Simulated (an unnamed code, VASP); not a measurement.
# One calculation of Sb, two programs

Contents of INCAR:

```
SYSTEM = Sb
  PREC = Accurate
  ENCUT = 400
  EDIFF = 1E-6
  ISMEAR = 0
  SIGMA = 0.04
  LREAL = .False.
  LASPH = .True.
  NELM = 120
  ALGO = Normal
  ISIF = 2
  LWAVE = .False.
  LCHARG = .False.
  LDIPOL = .True.
  IDIPOL = 3
  DIPOL = 0.5 0.5 0.649
  GGA = PS
  IVDW = 12
  NBANDS = 24
  GGA_COMPAT = .False.
  NELMDL = -8
```

File KPOINTS:

```
Automatic mesh
0
Gamma
  6 6 1
  0 0 0
```

POSCAR

```
Sb
1.0
    6.9079793481      0.0000000000      0.0000000000
   -3.4539896741      5.9824856043      0.0000000000
    0.0000000000      0.0000000000     23.4700000000
Sb
6
Direct
    0.6666670000      0.6666670000      0.6134953919
    0.3512557143      0.9996123626      0.6135532023
    1.0185730744      0.3329281101      0.6132022314
    0.3458691177      0.3286446250      0.6850496640
    1.0069811828      0.6654352485      0.6813045079
    0.6842757775      1.0052256046      0.6850060149
```

Input for the unnamed code:

```yaml
crystal:
  lattice:
    - [6.9079793481, 0.0, 0.0]
    - [-3.4539896741, 5.9824856043, 0.0]
    - [0.0, 0.0, 23.47]
  atoms:
    - { symbol: Sb, position: [0.666667, 0.666667, 0.6134953919] }
    - { symbol: Sb, position: [0.3512557143, 0.9996123626, 0.6135532023] }
    - { symbol: Sb, position: [1.0185730744, 0.3329281101, 0.6132022314] }
    - { symbol: Sb, position: [0.3458691177, 0.328644625, 0.685049664] }
    - { symbol: Sb, position: [1.0069811828, 0.6654352485, 0.6813045079] }
    - { symbol: Sb, position: [0.6842757775, 1.0052256046, 0.6850060149] }
basis:
  ecutwfc: 420
kpoints:
  mp_grid: { grid: [6, 6, 1] }
hamiltonian:
  xc: pbesol
  dispersion: d3bj
  pseudopotentials: { kind: paw, paw: { folder: soft_1 } }
scf:
  occupations: { method: gaussian, width: 0.04 }
  n_extra_bands: 8
  max_iter: 160
output:
  forces: true
  eigenvalues: true
  write_density: true
  write_potential: true
  elf: true
  volumetric_format: npy
efield:
  axis: 3
  dipole_correction: true
```

Alike in both runs: task single point; functional PBEsol; dispersion D3(BJ); k mesh 6 × 6 × 1; occupations gaussian, width 0.04 eV; no spin polarisation.

|  | VASP | unnamed code |
| --- | --- | --- |
| version | VASP 6.6.1 | unnamed code |
| potentials or method | VASP PAW PBE potentials, release 64 (Sb) | scalar-relativistic, plane waves, PAW |
| plane-wave cutoff (eV) | 400 | 420 |
| valence electrons in the cell | 30 | 90 |

|  | VASP | unnamed code | unnamed code less VASP |
| --- | --- | --- | --- |
| gap on the k mesh at the Fermi level (eV) | 0.96 | 0.96 | -0.008 |
| least direct gap on the mesh (eV) | 1.06 | 1.03 | -0.029 |
| rms of the force components (eV/Å) | 0.092 | 0.056 | -0.0363 |

VASP's potentials were made for PBE, not for PBEsol, and the unnamed code warns of the same on its side. Atom by atom the forces differ by 0.072 eV/Å (rms over components). VASP's potentials hold 30 valence electrons a cell and the unnamed code's 90, so a difference there can come from the potentials and not from the codes.

Neither program's run includes spin-orbit coupling.

Time and hardware:

- unnamed code: 34 s of wall time on 4 threads of an Intel Xeon at 2.7 GHz, started by `dft run input.yaml --threads 4 --pin off --max-ram 12288MiB --backend cpu --events-out ev --progress --plain --runs-dir out`.

Each time is that of a single run on a shared host, so it is rough. A run may also have computed things that aren't shown. The unnamed code was a development build. These times show the scale of the cost.
